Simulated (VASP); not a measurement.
# HfPb3S2 (an interface model) in VASP: notebook

HfPb3S2 (an interface model) is run at these levels: PBE; tasks: single point.

All numbers are computed with VASP 6.6.1; they aren't measurements. Logs are shortened: lines on timing, memory, paths and dates and some standing lists are left out, and cuts for length are marked.

## 1. The cell of the first run

The cell holds layers of an interface, 6 atoms: a = 3.652 Å, b = 3.652 Å, c = 25.902 Å, α = 90.00°, β = 90.00°, γ = 120.00°.

## 2. Single point, PBE

The input, INCAR:

```
SYSTEM = HfPb3S2
  ALGO = Normal
  DIPOL = 0.5 0.5 0.518
  EDIFF = 1E-6
  ENCUT = 400
  GGA = PE
  GGA_COMPAT = .False.
  IDIPOL = 3
  ISIF = 2
  ISMEAR = 1
  LASPH = .True.
  LCHARG = .True.
  LDIPOL = .True.
  LELF = .True.
  LREAL = .False.
  LVACPOTAV = .True.
  LVHAR = .True.
  LWAVE = .False.
  NBANDS = 41
  NELM = 120
  NELMDL = -8
  PREC = Accurate
  SIGMA = 0.1
```

The input, KPOINTS:

```
k-points
0
Gamma
  8 8 1
  0 0 0
```

The input, POSCAR:

```
HfPb3S2
1.0
    3.6519634810      0.0000000000      0.0000000000
   -1.8259817405      3.1626931482      0.0000000000
    0.0000000000      0.0000000000     25.9018883828
Pb S Hf
3 2 1
Direct
    0.0000000000      0.0000000000      0.2702505662
    0.6666666667      0.3333333333      0.3740367535
    0.3333333333      0.6666666667      0.4828043764
    0.3333333333      0.6666666667      0.6030802066
    0.6666666667      0.3333333333      0.7158577342
    1.0000000000      0.0000000000      0.6606412465
```

Potentials or basis: VASP PAW PBE potentials, release 64 (Pb_d, S, Hf_pv).

Run with:

```bash
$ cat potpaw_PBE.64/Pb_d/POTCAR potpaw_PBE.64/S/POTCAR potpaw_PBE.64/Hf_pv/POTCAR > POTCAR
$ mpirun -np 1 vasp_std > vasp.out
```

OUTCAR:

```text
SYSTEM = HfPb3S2
   EDIFF = 1E-6
   ENCUT = 400
   GGA = PE
   ISIF = 2
   ISMEAR = 1
   LASPH = .True.
   LREAL = .False.
   NELM = 120
   NELMDL = -8
   PREC = Accurate

 ion  position               nearest neighbor table
   1  0.000  0.000  0.270-   2 3.42   2 3.42   2 3.42
   2  0.667  0.333  0.374-   1 3.42   1 3.42   1 3.42   3 3.52   3 3.52   3 3.52
   3  0.333  0.667  0.483-   4 3.12   2 3.52   2 3.52   2 3.52
   4  0.333  0.667  0.603-   6 2.58   6 2.58   6 2.58   3 3.12
   5  0.667  0.333  0.716-   6 2.55   6 2.55   6 2.55
   6  0.000  0.000  0.661-   5 2.55   5 2.55   5 2.55   4 2.58   4 2.58   4 2.58

  LATTYP: Found a hexagonal cell.
 ALAT       =     3.6519634810
 C/A-ratio  =     7.0925923870

  Lattice vectors:

 A1 = (   3.6519634810,   0.0000000000,   0.0000000000)
 A2 = (  -1.8259817405,   3.1626931482,   0.0000000000)
 A3 = (   0.0000000000,   0.0000000000,  25.9018883828)

Analysis of symmetry for initial positions (statically):
=====================================================================
 Subroutine PRICEL returns:
 Original cell was already a primitive cell.

 Routine SETGRP: Setting up the symmetry group for a
 hexagonal supercell.

 Subroutine GETGRP returns: Found  6 space group operations
 (whereof  6 operations were pure point group operations)
 out of a pool of 24 trial point group operations.

The static configuration has the point symmetry C_3v.

Analysis of symmetry for dynamics (positions and initial velocities):
=====================================================================
 Subroutine PRICEL returns:
 Original cell was already a primitive cell.

 Routine SETGRP: Setting up the symmetry group for a
 hexagonal supercell.

 Subroutine GETGRP returns: Found  6 space group operations
 (whereof  6 operations were pure point group operations)
 out of a pool of 24 trial point group operations.

The dynamic configuration has the point symmetry C_3v.

 Subroutine INISYM returns: Found  6 space group operations
 (whereof  6 operations are pure point group operations),
 and found     1 'primitive' translations

----------------------------------------------------------------------------------------

                                     Primitive cell

  volume of cell :     299.1678

  direct lattice vectors                    reciprocal lattice vectors
     3.651963481  0.000000000  0.000000000     0.273825301  0.158093111  0.000000000
    -1.825981741  3.162693148  0.000000000     0.000000000  0.316186223  0.000000000
     0.000000000  0.000000000 25.901888383     0.000000000  0.000000000  0.038607224

  length of vectors
     3.651963481  3.651963481 25.901888383     0.316186223  0.316186223  0.038607224

  position of ions in fractional coordinates (direct lattice)
     0.000000000  0.000000000  0.270250566
     0.666666667  0.333333333  0.374036754
     0.333333333  0.666666667  0.482804376
     0.333333333  0.666666667  0.603080207
     0.666666667  0.333333333  0.715857734
     0.000000000  0.000000000  0.660641246

  ion indices of the primitive-cell ions
   primitive index   ion index
                 1           1
                 2           2
                 3           3
                 4           4
                 5           5
                 6           6

----------------------------------------------------------------------------------------

 KPOINTS: k-points

Automatic generation of k-mesh.
 Grid dimensions read from file:
 generate k-points for:    8    8    1

 Generating k-lattice:

  Cartesian coordinates                     Fractional coordinates (reciprocal lattice)
     0.034228163  0.019761639  0.000000000     0.125000000  0.000000000  0.000000000
     0.000000000  0.039523278  0.000000000     0.000000000  0.125000000  0.000000000
     0.000000000  0.000000000  0.038607224     0.000000000  0.000000000  1.000000000

  Length of vectors
     0.039523278  0.039523278  0.038607224

  Shift w.r.t. Gamma in fractional coordinates (k-lattice)
     0.000000000  0.000000000  0.000000000

 Subroutine IBZKPT returns following result:
 ===========================================

 Found     10 irreducible k-points:

 Following reciprocal coordinates:
            Coordinates               Weight
  0.000000  0.000000  0.000000      1.000000
  0.125000  0.000000  0.000000      6.000000
  0.250000  0.000000  0.000000      6.000000
  0.375000  0.000000  0.000000      6.000000
  0.500000  0.000000  0.000000      3.000000
  0.125000  0.125000  0.000000      6.000000
  0.250000  0.125000  0.000000     12.000000
  0.375000  0.125000  0.000000     12.000000
  0.250000  0.250000  0.000000      6.000000
  0.375000  0.250000  0.000000      6.000000
   k-points           NKPTS =     10   k-points in BZ     NKDIM =     10   number of bands    NBANDS=     41
   number of dos      NEDOS =    301   number of ions     NIONS =      6
   total plane-waves  NPLWV = 103680
   dimension x,y,z NGX =    24 NGY =   24 NGZ =  180
   dimension x,y,z NGXF=    48 NGYF=   48 NGZF=  360
   ions per type =               3   2   1
   NGX,Y,Z   is equivalent  to a cutoff of  10.93, 10.93, 11.55 a.u.
   NGXF,Y,Z  is equivalent  to a cutoff of  21.85, 21.85, 23.11 a.u.
 SYSTEM =  HfPb3S2
   PREC   = accura    normal or accurate (medium, high low for compatibility)
   ISTART =      0    job   : 0-new  1-cont  2-samecut
   ICHARG =      2    charge: 1-file 2-atom 10-const
   ISPIN  =      1    spin polarized calculation?
   LNONCOLLINEAR =      F non collinear calculations
   LSORBIT =      F    spin-orbit coupling
   LASPH  =      T    aspherical Exc in radial PAW
   ENCUT  =  400.0 eV  29.40 Ry    5.42 a.u.   5.96  5.96 42.24*2*pi/ulx,y,z
   NELM   =    120;   NELMIN=  2; NELMDL= -8     # of ELM steps
   EDIFF  = 0.1E-05   stopping-criterion for ELM
   LREAL  =      F    real-space projection
   EDIFFG = 0.1E-04   stopping-criterion for IOM
   NSW    =      0    number of steps for IOM
   IBRION =     -1    ionic relax: 0-MD 1-quasi-New 2-CG
   NFREE  =      0    steps in history (QN), initial steepest desc. (CG)
   ISIF   =      2    stress and relaxation
   ISYM   =      2    0-nonsym 1-usesym 2-fastsym
   POTIM  = 0.5000    time-step for ionic-motion
   TEBEG  =    0.0;   TEEND  =   0.0 temperature during run
   PSTRESS=    0.0 pullay stress
   NELECT =      64.0000    total number of electrons
   NUPDOWN=      -1.0000    fix difference up-down
   EMIN   =  10.00;   EMAX   =-10.00  energy-range for DOS
   EFERMI =   0.00;   METHOD = LEGACY
   ISMEAR =     1;   SIGMA  =   0.10  broadening in eV -4-tet -1-fermi 0-gaus
   EFERMI_NEDOS =   21; number of points for ismear=-14 and -15
   IALGO  =     38    algorithm
   IMIX   =      4    mixing-type and parameters
     AMIX     =   0.40;   BMIX     =  1.00
     AMIX_MAG =   1.60;   BMIX_MAG =  1.00
  volume/ion in A,a.u.               =      49.86       336.48
  Fermi-wavevector in a.u.,A,eV,Ry     =   0.979106  1.850243 13.043214  0.958649
  Thomas-Fermi vector in A             =   2.109934
   LORBIT       =      0    0 simple, 1 ext, 2 COOP (PROOUT), +10 PAW based schemes
   GGA     = PE    functional components
   LHFCALC =     F    Hartree Fock is set to
   AEXX    =    0.0000 exact exchange contribution
   IVDW    =     0    specifies the selected vdW correction
   LEPSILON=     F    determine dielectric tensor
   LRPA    =     F    only Hartree local field effects (RPA)
 non-spin polarized calculation
 Methfessel and Paxton  Order N= 1 SIGMA  =   0.10
  energy-cutoff  :      400.00
  volume of cell :      299.17
 maximum number of plane-waves:      5488
 NGX is ok and might be reduce to    24
   NGX = 11   NGY = 11   NGZ = 85

 dipolmoment           0.000000      0.000000     -1.393749 electrons x Angstroem

 number of electron      64.0000004 magnetization

 dipolmoment           0.000000      0.000000      0.102107 electrons x Angstroem

 Free energy of the ion-electron system (eV)
  ---------------------------------------------------
  ext. energy  EPLUGINS =         0.00000000
  ---------------------------------------------------
  free energy    TOTEN  =       -33.28997703 eV

  energy without entropy =      -33.28934140  energy(sigma->0) =      -33.28976515

 E-fermi :   1.2385     XC(G=0):  -5.8670

 val. band max:        1.1377683619   @ k =   0.3750   0.0000   0.0000
 cond. band min:       1.2461603180   @ k =   0.2500   0.1250   0.0000
 fundamental gap:      0.1083919562
 Fermi energy:         1.2384970919

 k-point     1 :       0.0000    0.0000    0.0000
  band No.  band energies     occupation
      1     -30.6205      2.00000
      2     -30.5494      2.00000
      3     -30.5494      2.00000
      4     -15.9853      2.00000
      5     -15.9654      2.00000
      6     -15.9383      2.00000
[... 33 lines left out ...]
     40       5.9539      0.00000
     41       5.9741      0.00000

 k-point     2 :       0.1250    0.0000    0.0000
  band No.  band energies     occupation
      1     -30.6154      2.00000
      2     -30.5760      2.00000
      3     -30.5554      2.00000
      4     -15.9812      2.00000
      5     -15.9659      2.00000
      6     -15.9303      2.00000
[... 33 lines left out ...]
     40       5.4127      0.00000
     41       5.5986      0.00000

 k-point     3 :       0.2500    0.0000    0.0000
  band No.  band energies     occupation
      1     -30.6397      2.00000
      2     -30.6028      2.00000
      3     -30.5698      2.00000
      4     -16.0034      2.00000
      5     -15.9624      2.00000
      6     -15.9315      2.00000
[... 259 lines left out ...]
      2     -30.6251      2.00000
      3     -30.5853      2.00000
      4     -15.9874      2.00000
      5     -15.9841      2.00000
      6     -15.9402      2.00000
[... 33 lines left out ...]
     40       4.1751      0.00000
     41       5.1173      0.00000

 k-point    10 :       0.3750    0.2500    0.0000
  band No.  band energies     occupation
      1     -30.6948      2.00000
      2     -30.6463      2.00000
      3     -30.5818      2.00000
      4     -15.9960      2.00000
      5     -15.9759      2.00000
      6     -15.9530      2.00000
[... 33 lines left out ...]
     40       3.9860      0.00000
     41       4.7668      0.00000

------------------------ aborting loop because EDIFF is reached ----------------------------------------

  FORCE on cell =-STRESS in cart. coord.  units (eV):
  Direction    XX          YY          ZZ          XY          YZ          ZX
  --------------------------------------------------------------------------------------
  -------------------------------------------------------------------------------------
  Total       -2.1611799     -2.1611799     -0.2428290      0.0000000      0.0000000      0.0000000
  in kB      -11.5740830    -11.5740830     -1.3004576      0.0000000      0.0000000      0.0000000
  external PRESSURE =      -8.1495412 kB  Pullay stress =       0.0000000 kB

 VOLUME and BASIS-vectors are now :
 -----------------------------------------------------------------------------
  energy-cutoff  :      400.00
  volume of cell :      299.17
      direct lattice vectors                 reciprocal lattice vectors
     3.651963481  0.000000000  0.000000000     0.273825301  0.158093111  0.000000000
    -1.825981741  3.162693148  0.000000000     0.000000000  0.316186223  0.000000000
     0.000000000  0.000000000 25.901888383     0.000000000  0.000000000  0.038607224

 POSITION                                       TOTAL-FORCE (eV/Angst)
 -----------------------------------------------------------------------------------
      0.00000      0.00000      7.00000        -0.000000     -0.000000      0.002584
      1.82598      1.05423      9.68826        -0.000000     -0.000000     -0.017283
     -0.00000      2.10846     12.50555         0.000000     -0.000000      0.031345
     -0.00000      2.10846     15.62092        -0.000000      0.000000      0.020292
      1.82598      1.05423     18.54207        -0.000000      0.000000     -0.065585
      0.00000      0.00000     17.11186        -0.000000     -0.000000      0.028647
 -----------------------------------------------------------------------------------
    total drift:                                0.000000      0.000000      0.000373

  FREE ENERGIE OF THE ION-ELECTRON SYSTEM (eV)
  ---------------------------------------------------
  free  energy   TOTEN  =       -33.2899770298 eV

  energy  without entropy=      -33.2893414034  energy(sigma->0) =      -33.28976515

 vacuum level on the upper side and lower side of the slab         6.328         4.728
```

Wall time 2.6 min (1 thread of Intel Xeon 8481C, shared host); peak memory 0.34 GiB.

What came out:

| Item | Value |
| --- | --- |
| Free energy | -33.2900 eV |
| Largest force | 0.066 eV/Å |
| Band gap on the k mesh | zero (bands 32 and 33 overlap by 1.93 eV) |

Forces in eV/Å, atoms in the order of the input:
```
Pb   0.000  0.000  0.003
Pb   0.000  0.000 -0.017
Pb   0.000  0.000  0.031
S    0.000  0.000  0.020
S    0.000  0.000 -0.066
Hf   0.000  0.000  0.029
```

Caveat: spin-orbit coupling is left out, which moves the levels of the heavy elements.

## 3. Single point, PBE

The input, INCAR:

```
ALGO = Normal
DIPOL = 0.5 0.5 0.515
EDIFF = 1E-6
ENCUT = 400
GGA = PE
GGA_COMPAT = F
IDIPOL = 3
ISIF = 2
ISMEAR = 1
LASPH = T
LCHARG = T
LDIPOL = T
LELF = T
LREAL = F
LVACPOTAV = T
LVHAR = T
LWAVE = F
NBANDS = 41
NELM = 120
NELMDL = -8
PREC = Accurate
SIGMA = 0.1
```

The input, KPOINTS:

```
k-points
0
Gamma
  12 12 1
```

The input, POSCAR:

```
HfPb3S2
1.0
    3.6519634810      0.0000000000      0.0000000000
   -1.8259817405      3.1626931482      0.0000000000
    0.0000000000      0.0000000000     25.9018883828
Pb S Hf
3 2 1
Direct
    0.0000000000      0.0000000000      0.2702505662
    0.6666666667      0.3333333333      0.3709899926
    0.3333333333      0.6666666667      0.4763668292
    0.3333333333      0.6666666667      0.6000856714
    0.6666666667      0.3333333333      0.7127659680
    1.0000000000      0.0000000000      0.6574553319
```

Potentials or basis: VASP PAW PBE potentials, release 64 (Pb_d, S, Hf_pv).

Run with:

```bash
$ cat potpaw_PBE.64/Pb_d/POTCAR potpaw_PBE.64/S/POTCAR potpaw_PBE.64/Hf_pv/POTCAR > POTCAR
$ mpirun -np 1 vasp_std > vasp.out
```

It took 4.6 min on 1 thread of Intel Xeon 8481C, shared host; peak memory 0.39 GiB.

Results (log left out):

```yaml
Free_energy: -33.2858 eV
Largest_force: 0.078 eV/Å
Band_gap_on_the_k_mesh: zero (bands 32 and 33 overlap by 1.81 eV)
```

Forces in eV/Å, atoms in the order of the input:
```
Pb   0.000  0.000 -0.007
Pb   0.000  0.000  0.004
Pb   0.000  0.000 -0.006
S    0.000  0.000  0.078
S    0.000  0.000 -0.067
Hf   0.000  0.000 -0.002
```

Levels at points of the mesh, in eV from the Fermi level:
| k point | band 30 | band 31 | band 32 | band 33 | band 34 | band 35 |
| --- | --- | --- | --- | --- | --- | --- |
| (0.00, 0.00, 0.00) | -1.50 | 0.54 | 0.73 | 0.73 | 1.49 | 3.19 |
| (0.50, 0.00, 0.00) | -2.51 | -2.18 | -1.97 | -0.18 | 1.39 | 1.75 |

Caveat: spin-orbit coupling is left out, which moves the levels of the heavy elements.

The gap in the log of VASP goes by the Fermi energy; the results here count the filled bands.